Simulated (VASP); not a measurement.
# PdSO: single point with PBEsol

The system is PdSO, a slab with vacuum.

```
Pd O S
1.0
     3.28393    0.00000    0.00000
    -1.64196    2.84397    0.00000
     0.00000    0.00000   29.16413
Pd O S
1 1 1
Direct
  0.00000 0.00000 0.31186
  0.33333 0.66667 0.34461
  0.66667 0.33333 0.26933
```

| Quantity | Value |
| --- | --- |
| Program | VASP 6.6.1 |
| Task | single point |
| Functional | PBEsol |
| Potentials or basis | VASP PAW PBE potentials, release 64 (Pd, O, S) |
| Cutoff | 520 eV |
| k mesh | 12 × 12 × 1 |
| Occupations | fermi-dirac, width 0.02 eV |
| Spin | no spin polarisation |

```yaml
Largest_force: 0.008 eV/Å
Band_gap_on_the_k_mesh: 0.84 eV, indirect (least direct gap 1.36 eV)
```

Forces in eV/Å, atoms in the order of the input:
```
Pd   0.000  0.000 -0.002
O    0.000  0.000 -0.006
S    0.000  0.000  0.008
```

Levels at points of the mesh, in eV from the valence-band top:
| k point | band 8 | band 9 | band 10 | band 11 | band 12 | band 13 | band 14 | band 15 |
| --- | --- | --- | --- | --- | --- | --- | --- | --- |
| (0.00, 0.00, 0.00) | -1.45 | -0.59 | -0.59 | -0.29 | 2.85 | 2.85 | 5.18 | 5.98 |
| (0.50, 0.00, 0.00) | -2.54 | -1.94 | -1.71 | -0.96 | 2.00 | 2.51 | 6.84 | 7.49 |

Wall time 100 s on 1 thread of Intel(R) Xeon(R) 6975P-C (Granite Rapids), on a shared host, peak memory 0.38 GiB.

Caveat: the PAW data sets were made with another functional, which shifts forces and pressure a little.
